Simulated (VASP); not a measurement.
# Cu64O (a cell with a defect) in VASP: a series of runs

Runs on Cu64O (a cell with a defect). Level: PBE. Tasks: single point.

Program: VASP 6.6.1. These are calculated values, not measurements. Logs are shortened: lines on timing, memory, paths and dates and some standing lists are left out, and cuts for length are marked.

## Step 1: The cell of the first run

The cell holds a defect, 65 atoms: a = 10.268 Å, b = 10.268 Å, c = 10.268 Å, α = 60.00°, β = 60.00°, γ = 60.00°.

## Step 2: Single point, PBE

INCAR

```
PREC = Accurate ; ENCUT = 520
EDIFF = 1E-6 ; ISMEAR = 1
SIGMA = 0.1 ; LREAL = Auto
LASPH = T ; NELM = 100
ALGO = Normal ; ISIF = 2
LWAVE = F ; LCHARG = F
GGA = PE ; NBANDS = 393
LUSENCCL = F
```

KPOINTS

```
regular mesh
0
Gamma
  2 2 2
```

POSCAR

```
Cu64O
1.0
    0.0000000000      7.2607001300      7.2607001300
    7.2607001300      0.0000000000      7.2607001300
    7.2607001300      7.2607001300      0.0000000000
Cu O
64 1
Direct
    0.0006395669      0.0005467243     -0.0003051289
   -0.0003992412     -0.0005087584      0.2496661678
    0.0003637667      0.0002116989      0.4999959872
   -0.0003833522     -0.0005019783      0.7517919603
   -0.0023029551      0.2503198131      0.0026565165
    0.0003721832      0.2497979600      0.2504166726
    0.0003377660      0.2497989568      0.4999912591
   -0.0023435242      0.2503228153      0.7499199558
   -0.0023643878      0.4997360831      0.0026751402
   -0.0003963710      0.5016193651      0.2496498579
   -0.0023346691      0.4997156556      0.5004782076
   -0.0027945040      0.5009860212      0.7511665826
    0.0006705254      0.7494985551     -0.0003465293
    0.0006533456      0.7495022616      0.2507204325
   -0.0023218521      0.7524874317      0.5004853534
   -0.0023226525      0.7524757040      0.7499026361
    0.2504171091     -0.0024514852      0.0026633832
    0.2499164381      0.0002199482      0.2504098282
    0.2499254609      0.0002284839      0.4999633528
    0.2504144341     -0.0024591168      0.7499081121
    0.2491660514      0.2490308770      0.0031350082
    0.2499333365      0.2497938318      0.2504017134
    0.2491479835      0.2490200440      0.4992159604
    0.2378946304      0.2376911230      0.7624402645
    0.2504113040      0.4997469671      0.0026725131
    0.2504220771      0.4997228182      0.2477207359
    0.2378154259      0.5122684286      0.4879098601
    0.2378049616      0.5122715797      0.7625678570
    0.2485465665      0.7505591340      0.0007137301
    0.2504285109      0.7524692233      0.2477184703
    0.2491608537      0.7529221921      0.4992181331
    0.2504369857      0.7524847529      0.7498779744
    0.4998433287     -0.0024633258      0.0026666038
    0.5017368522     -0.0004926927      0.2496402304
    0.4998426267     -0.0024637915      0.5004892262
    0.5011322497     -0.0029281135      0.7511640888
    0.4998478293      0.2503402282      0.0026530027
    0.4998391239      0.2503277641      0.2477201695
    0.5124302490      0.2377169798      0.4878883212
    0.5124270274      0.2376590970      0.7625393143
    0.5003361572      0.5002460914     -0.0000237610
    0.5011088231      0.5010190735      0.2472435549
    0.5125091523      0.5123268507      0.4878399357
    0.5011106032      0.5010008404      0.7511590639
    0.5003670097      0.7498060096     -0.0000314222
    0.4998282985      0.7525142300      0.2477120623
    0.4998337478      0.7525012761      0.5004864719
    0.5003509231      0.7498073727      0.7504058769
    0.7496118693      0.0005558942     -0.0003288804
    0.7495902216      0.0005608634      0.2507165135
    0.7526046875     -0.0024579751      0.5004988106
    0.7526378969     -0.0024568076      0.7498987221
    0.7506802314      0.2484377315      0.0007342638
    0.7526183369      0.2503095426      0.2477280155
    0.7530841504      0.2490160938      0.4992223750
    0.7525949076      0.2503138944      0.7499112997
    0.7499268396      0.5002416261     -0.0000291723
    0.7526133190      0.4997138374      0.2477147651
    0.7526265938      0.4997229535      0.5004989739
    0.7499010402      0.5002365573      0.7504168068
    0.7506739185      0.7505750605      0.0007198330
    0.7495859563      0.7494691682      0.2507465408
    0.7506904809      0.7505609087      0.4985824529
    0.7499304719      0.7497881563      0.7504093529
    0.3751848494      0.3751012102      0.6251484545
```

Potentials or basis: VASP PAW PBE potentials, release 64 (Cu, O).

Launch:

```console
cat potpaw_PBE.64/Cu/POTCAR potpaw_PBE.64/O/POTCAR > POTCAR
mpirun -np 1 vasp_std > vasp.out
```

OUTCAR:

```text
PREC = Accurate
   ENCUT = 520
   EDIFF = 1E-6
   ISMEAR = 1
   LREAL = Auto
   LASPH = T
   NELM = 100
   ISIF = 2
   GGA = PE

 ion  position               nearest neighbor table
   1  0.001  0.001  1.000-   2 2.56  53 2.56   4 2.56  29 2.56  17 2.56   8 2.56  20 2.56   5 2.56
                            49 2.58  14 2.58  50 2.58  13 2.58
   2  1.000  0.999  0.250-  54 2.56  17 2.56  15 2.56   1 2.56  51 2.56   5 2.56  30 2.56  14 2.56
                            50 2.56  18 2.58   6 2.58   3 2.58
   3  0.000  0.000  0.500-  55 2.55  31 2.55  52 2.55  16 2.56  15 2.56  51 2.56  19 2.56  18 2.56
                             7 2.56   6 2.56   4 2.58   2 2.58
   4  1.000  0.999  0.752-  20 2.56  52 2.56   8 2.56  32 2.56  56 2.56  13 2.56   1 2.56  49 2.56
                            16 2.56   7 2.58   3 2.58  19 2.58
   5  0.998  0.250  0.003-  24 2.47  54 2.52   6 2.56  57 2.56  53 2.56   2 2.56   9 2.56   1 2.56
                            21 2.58  12 2.58  17 2.60   8 2.60
   6  0.000  0.250  0.250-  21 2.55  55 2.55   5 2.56  58 2.56   9 2.56  54 2.56  22 2.56   7 2.56
                            18 2.56   3 2.56  10 2.58   2 2.58
   7  0.000  0.250  0.500-  55 2.55  23 2.55  59 2.56  11 2.56  56 2.56   8 2.56   6 2.56   3 2.56
                            19 2.56  22 2.56   4 2.58  10 2.58
   8  0.998  0.250  0.750-  24 2.47  56 2.52  60 2.56   7 2.56  53 2.56   4 2.56  11 2.56   1 2.56
                            12 2.58  23 2.58   5 2.60  20 2.60
   9  0.998  0.500  0.003-  28 2.47  58 2.52  57 2.55   6 2.56  10 2.56  61 2.56   5 2.56  13 2.56
[... 96 lines left out ...]
                            60 2.56  41 2.56  53 2.58  61 2.58
  58  0.753  0.500  0.248-  43 2.47   9 2.52  57 2.56   6 2.56  10 2.56  61 2.56  54 2.56  62 2.56
                            42 2.58  55 2.58  46 2.60  59 2.60
  59  0.753  0.500  0.500-  43 2.47  11 2.52  60 2.55   7 2.56  63 2.56  10 2.56  56 2.56  62 2.56
                            44 2.58  55 2.58  47 2.60  58 2.60
  60  0.750  0.500  0.750-  44 2.55  12 2.55  59 2.55  56 2.56   8 2.56  11 2.56  48 2.56  41 2.56
                            64 2.56  57 2.56  53 2.58  63 2.58
  61  0.751  0.751  0.001-  52 2.56  33 2.56   9 2.56  16 2.56  13 2.56  49 2.56  46 2.56  62 2.56
                            58 2.56  45 2.58  64 2.58  57 2.58
  62  0.750  0.749  0.251-  61 2.56  10 2.56  63 2.56  34 2.56  47 2.56  59 2.56  46 2.56  58 2.56
                            14 2.58  50 2.58  49 2.58  13 2.58
  63  0.751  0.751  0.499-  51 2.56  14 2.56  15 2.56  11 2.56  59 2.56  35 2.56  50 2.56  62 2.56
                            47 2.56  64 2.58  60 2.58  48 2.58
  64  0.750  0.750  0.750-  12 2.55  36 2.55  51 2.56  15 2.56  16 2.56  52 2.56  57 2.56  45 2.56
                            60 2.56  48 2.56  63 2.58  61 2.58
  65  0.375  0.375  0.625-  43 1.99  28 1.99  27 1.99  40 1.99  39 1.99  24 1.99

  LATTYP: Found a face centered cubic cell.
 ALAT       =    14.5214002600

  Lattice vectors:

 A1 = (   0.0000000000,   7.2607001300,   7.2607001300)
 A2 = (   7.2607001300,   0.0000000000,   7.2607001300)
 A3 = (   7.2607001300,   7.2607001300,   0.0000000000)

Analysis of symmetry for initial positions (statically):
=====================================================================
 Subroutine PRICEL returns:
 Original cell was already a primitive cell.

 Routine SETGRP: Setting up the symmetry group for a
 face centered cubic supercell.

 Subroutine GETGRP returns: Found  1 space group operations
 (whereof  1 operations were pure point group operations)
 out of a pool of 48 trial point group operations.

The static configuration has the point symmetry C_1 .

Analysis of symmetry for dynamics (positions and initial velocities):
=====================================================================
 Subroutine PRICEL returns:
 Original cell was already a primitive cell.

 Routine SETGRP: Setting up the symmetry group for a
 face centered cubic supercell.

 Subroutine GETGRP returns: Found  1 space group operations
 (whereof  1 operations were pure point group operations)
 out of a pool of 48 trial point group operations.

The dynamic configuration has the point symmetry C_1 .

 Subroutine INISYM returns: Found  1 space group operations
 (whereof  1 operations are pure point group operations),
 and found     1 'primitive' translations

----------------------------------------------------------------------------------------

                                     Primitive cell

[... 169 lines left out ...]
 Found      8 irreducible k-points:

 Following reciprocal coordinates:
            Coordinates               Weight
  0.000000  0.000000  0.000000      1.000000
  0.500000  0.000000  0.000000      1.000000
  0.000000  0.500000  0.000000      1.000000
  0.000000  0.000000  0.500000      1.000000
  0.500000  0.500000  0.500000      1.000000
  0.500000  0.500000  0.000000      1.000000
  0.000000  0.500000  0.500000      1.000000
  0.500000  0.000000  0.500000      1.000000
   k-points           NKPTS =      8   k-points in BZ     NKDIM =      8   number of bands    NBANDS=    393
   number of dos      NEDOS =    301   number of ions     NIONS =     65
   total plane-waves  NPLWV = 512000
   dimension x,y,z NGX =    80 NGY =   80 NGZ =   80
   dimension x,y,z NGXF=   160 NGYF=  160 NGZF=  160
   ions per type =              64   1
   NGX,Y,Z   is equivalent  to a cutoff of  12.95, 12.95, 12.95 a.u.
   NGXF,Y,Z  is equivalent  to a cutoff of  25.90, 25.90, 25.90 a.u.
 SYSTEM =  unknown system
   PREC   = accura    normal or accurate (medium, high low for compatibility)
   ISTART =      0    job   : 0-new  1-cont  2-samecut
   ICHARG =      2    charge: 1-file 2-atom 10-const
   ISPIN  =      1    spin polarized calculation?
   LNONCOLLINEAR =      F non collinear calculations
   LSORBIT =      F    spin-orbit coupling
   LASPH  =      T    aspherical Exc in radial PAW
   ENCUT  =  520.0 eV  38.22 Ry    6.18 a.u.  19.09 19.09 19.09*2*pi/ulx,y,z
   NELM   =    100;   NELMIN=  2; NELMDL= -5     # of ELM steps
   EDIFF  = 0.1E-05   stopping-criterion for ELM
   LREAL  =      T    real-space projection
   EDIFFG = 0.1E-04   stopping-criterion for IOM
   NSW    =      0    number of steps for IOM
   IBRION =     -1    ionic relax: 0-MD 1-quasi-New 2-CG
   NFREE  =      0    steps in history (QN), initial steepest desc. (CG)
   ISIF   =      2    stress and relaxation
   ISYM   =      2    0-nonsym 1-usesym 2-fastsym
   POTIM  = 0.5000    time-step for ionic-motion
   TEBEG  =    0.0;   TEEND  =   0.0 temperature during run
   PSTRESS=    0.0 pullay stress
   NELECT =     710.0000    total number of electrons
   NUPDOWN=      -1.0000    fix difference up-down
   EMIN   =  10.00;   EMAX   =-10.00  energy-range for DOS
   EFERMI =   0.00;   METHOD = LEGACY
   ISMEAR =     1;   SIGMA  =   0.10  broadening in eV -4-tet -1-fermi 0-gaus
   EFERMI_NEDOS =   21; number of points for ismear=-14 and -15
   IALGO  =     38    algorithm
   IMIX   =      4    mixing-type and parameters
     AMIX     =   0.40;   BMIX     =  1.00
     AMIX_MAG =   1.60;   BMIX_MAG =  1.00
  volume/ion in A,a.u.               =      11.78        79.48
  Fermi-wavevector in a.u.,A,eV,Ry     =   1.596513  3.016972 34.679259  2.548854
  Thomas-Fermi vector in A             =   2.694264
   LORBIT       =      0    0 simple, 1 ext, 2 COOP (PROOUT), +10 PAW based schemes
   GGA     = PE    functional components
   LHFCALC =     F    Hartree Fock is set to
   AEXX    =    0.0000 exact exchange contribution
   IVDW    =     0    specifies the selected vdW correction
   LEPSILON=     F    determine dielectric tensor
   LRPA    =     F    only Hartree local field effects (RPA)
 non-spin polarized calculation
 Methfessel and Paxton  Order N= 1 SIGMA  =   0.10
  energy-cutoff  :      520.00
  volume of cell :      765.54
 maximum number of plane-waves:     20678
 NGX is ok and might be reduce to    80

 number of electron     709.9999956 magnetization

 Free energy of the ion-electron system (eV)
  ---------------------------------------------------
  ext. energy  EPLUGINS =         0.00000000
  ---------------------------------------------------
  free energy    TOTEN  =      -241.69140859 eV

  energy without entropy =     -241.72378421  energy(sigma->0) =     -241.70220046

 E-fermi :   7.4779     XC(G=0): -12.6955

 val. band max:        7.4497594388   @ k =   0.0000   0.0000   0.5000
 cond. band min:       7.5053865042   @ k =   0.5000   0.0000   0.0000
 fundamental gap:      0.0556270654
 Fermi energy:         7.4779469284

 k-point     1 :       0.0000    0.0000    0.0000
  band No.  band energies     occupation
      1     -12.5803      2.00000
      2      -1.6903      2.00000
      3      -0.1875      2.00000
      4      -0.1874      2.00000
      5      -0.1873      2.00000
      6       0.3267      2.00000
[... 2949 lines left out ...]
    366       9.5804      0.00000
    367       9.6259      0.00000
 [bands above 367 left out]

------------------------ aborting loop because EDIFF is reached ----------------------------------------

  FORCE on cell =-STRESS in cart. coord.  units (eV):
  Direction    XX          YY          ZZ          XY          YZ          ZX
  --------------------------------------------------------------------------------------
  -------------------------------------------------------------------------------------
  Total       15.7266643     15.7266905     15.7261473      0.0028087      0.0014965      0.0003105
  in kB       32.9140787     32.9141334     32.9129966      0.0058782      0.0031321      0.0006499
  external PRESSURE =      32.9137362 kB  Pullay stress =       0.0000000 kB

 VOLUME and BASIS-vectors are now :
 -----------------------------------------------------------------------------
  energy-cutoff  :      520.00
  volume of cell :      765.54
      direct lattice vectors                 reciprocal lattice vectors
     0.000000000  7.260700130  7.260700130    -0.068863882  0.068863882  0.068863882
     7.260700130  0.000000000  7.260700130     0.068863882 -0.068863882  0.068863882
     7.260700130  7.260700130  0.000000000     0.068863882  0.068863882 -0.068863882

 POSITION                                       TOTAL-FORCE (eV/Angst)
 -----------------------------------------------------------------------------------
      7.26245      7.26313      0.00861        -0.000514     -0.000022      0.001681
      9.06976      9.07055     14.51481         0.001300      0.001492      0.001011
      3.63186      3.63296      0.00418        -0.000208     -0.000589     -0.000513
     12.71559     12.71645     14.51497        -0.001041     -0.000991      0.000307
      1.83679      7.26327      9.06148        -0.002084     -0.000107      0.001343
      3.63191      1.82090      1.81641        -0.000066     -0.001532     -0.000699
[... 57 lines left out ...]
     10.89248     10.89352     10.88901         0.000258     -0.000157      0.001579
      7.26251      7.26312      5.44760        -0.003114     -0.002058     -0.005798
 -----------------------------------------------------------------------------------
    total drift:                               -0.001102     -0.001317     -0.001520

  FREE ENERGIE OF THE ION-ELECTRON SYSTEM (eV)
  ---------------------------------------------------
  free  energy   TOTEN  =      -241.6914085889 eV

  energy  without entropy=     -241.7237842135  energy(sigma->0) =     -241.70220046
```

It took 12 min on 1 × NVIDIA H100 80GB with 1 thread of AMD EPYC 7R13 (Zen 3), shared host; peak memory 2.8 GiB.

Results:

```
Free energy            : -241.6914 eV
Pressure               : 3.3 GPa
Largest force          : 0.007 eV/Å
Band gap on the k mesh : zero (bands 355 and 356 overlap by 0.21 eV)
```

Forces in eV/Å, atoms in the order of the input:
```
Cu  -0.001  0.000  0.002
Cu   0.001  0.001  0.001
Cu   0.000 -0.001 -0.001
Cu  -0.001 -0.001  0.000
Cu  -0.002  0.000  0.001
Cu   0.000 -0.002 -0.001
Cu   0.001  0.000  0.000
Cu  -0.001  0.002  0.002
Cu  -0.002  0.001  0.002
Cu   0.000  0.001 -0.001
Cu   0.001  0.002  0.002
Cu   0.001 -0.001 -0.001
Cu   0.000  0.000  0.000
Cu  -0.001  0.001  0.000
Cu  -0.002  0.002  0.000
Cu  -0.002  0.001  0.000
Cu   0.000 -0.001  0.002
Cu  -0.001  0.000  0.000
Cu   0.000  0.001  0.000
Cu   0.001  0.000  0.002
Cu   0.001  0.001 -0.002
Cu   0.000  0.000  0.001
Cu  -0.001 -0.001 -0.001
Cu   0.002  0.000 -0.002
Cu  -0.003 -0.001  0.000
Cu   0.002  0.002  0.000
Cu   0.000 -0.004  0.001
Cu   0.004 -0.001  0.001
Cu  -0.001  0.001  0.001
Cu   0.001  0.002 -0.001
Cu   0.001 -0.001  0.002
Cu  -0.001  0.001 -0.002
Cu   0.000 -0.001  0.002
Cu   0.001 -0.001 -0.001
Cu   0.002  0.000  0.002
Cu  -0.001  0.001 -0.002
Cu  -0.002 -0.002 -0.001
Cu   0.002  0.002  0.000
Cu  -0.003  0.000  0.000
Cu   0.000  0.003  0.002
Cu   0.000  0.000  0.000
Cu  -0.002 -0.001  0.001
Cu   0.001 -0.001  0.004
Cu   0.002  0.002  0.001
Cu   0.001 -0.001 -0.001
Cu  -0.001  0.002 -0.002
Cu  -0.002  0.001 -0.001
Cu   0.000 -0.001  0.000
Cu   0.000 -0.001  0.000
Cu   0.001  0.001  0.000
Cu   0.001 -0.002  0.001
Cu   0.002 -0.002 -0.001
Cu   0.001 -0.002  0.001
Cu   0.002  0.000 -0.002
Cu  -0.001  0.001  0.002
Cu   0.000 -0.002 -0.001
Cu   0.000  0.001 -0.001
Cu   0.002  0.000 -0.001
Cu   0.000 -0.002 -0.002
Cu  -0.001  0.000  0.001
Cu  -0.001 -0.001 -0.002
Cu   0.000  0.000  0.001
Cu   0.001  0.001 -0.002
Cu   0.000  0.000  0.002
O   -0.003 -0.002 -0.006
```

Caveat: the k points lie up to 0.37 Å⁻¹ apart. With open d or f shells a metallic result of PBE can be an artefact of self-interaction; +U or a hybrid may open a gap.

[end of part 1 of 2]

The gap in the log of VASP goes by the Fermi energy; the results here count the filled bands.